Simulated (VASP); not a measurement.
The system is Cr.

```
Cr
1.0
    -1.40000    1.40000    1.40000
     1.40000   -1.40000    1.40000
     1.40000    1.40000   -1.40000
Cr
1
Direct
  0.00000 0.00000 0.00000
```

| Item | Value |
| --- | --- |
| Program | VASP 6.6.1 |
| Task | relaxation of cell and atoms |
| Functional | PBE |
| Dispersion | D3(BJ) |
| Potentials or basis | VASP PAW PBE potentials, release 64 (Cr_pv) |
| Cutoff | 500 eV |
| k mesh | 20 × 20 × 20 |
| Occupations | gaussian, width 0.1 eV |
| Spin | no spin polarisation |

At the start: pressure 6.0 GPa; volume 10.98 Å³/atom.

**Question.** How do energy, volume and symmetry change on relaxing?

**Answer.** Over 15 steps the energy falls by 4.2 meV/atom and the volume is 11.20 Å³/atom (+2.1 %); space group Im-3m (No. 229, to 0.1 Å) before and after.

The path:
```tsv
step	energy change (eV)	largest force (eV/Å)	pressure (GPa)	volume (Å³)
1	0.0000	0.0000	6.04	10.98
2	0.0102	0.0000	-10.07	11.65
3	-0.0042	0.0000	-0.07	11.21
4	-0.0042	0.0000	0.05	11.20
5	-0.0042	0.0000	0.05	11.20
6	-0.0042	0.0000	0.05	11.20
7	-0.0042	0.0000	0.05	11.20
8	-0.0042	0.0000	0.05	11.20
9	-0.0042	0.0000	0.05	11.20
10	-0.0042	0.0000	0.04	11.20
11	-0.0042	0.0000	0.04	11.20
12	-0.0042	0.0000	0.04	11.20
13	-0.0042	0.0000	0.04	11.20
14	-0.0042	0.0000	0.04	11.20
15	-0.0042	0.0000	0.02	11.20
```

Final structure:
```xyz
1
Lattice="-1.4096 1.4096 1.4096 1.4096 -1.4096 1.4096 1.4096 1.4096 -1.4096" Properties=species:S:1:pos:R:3 pbc="T T T"
Cr    0.0000    0.0000    2.8192
```

Caveat: the run has no spin polarisation.

Cost: the PBE+D3(BJ) cell relaxation behind this took 2.2 min of wall time on one MPI rank of Intel Xeon (Emerald Rapids). Command: `mpirun -np 1 vasp_std > vasp.out`. The host was shared with other jobs, which can slow a run.
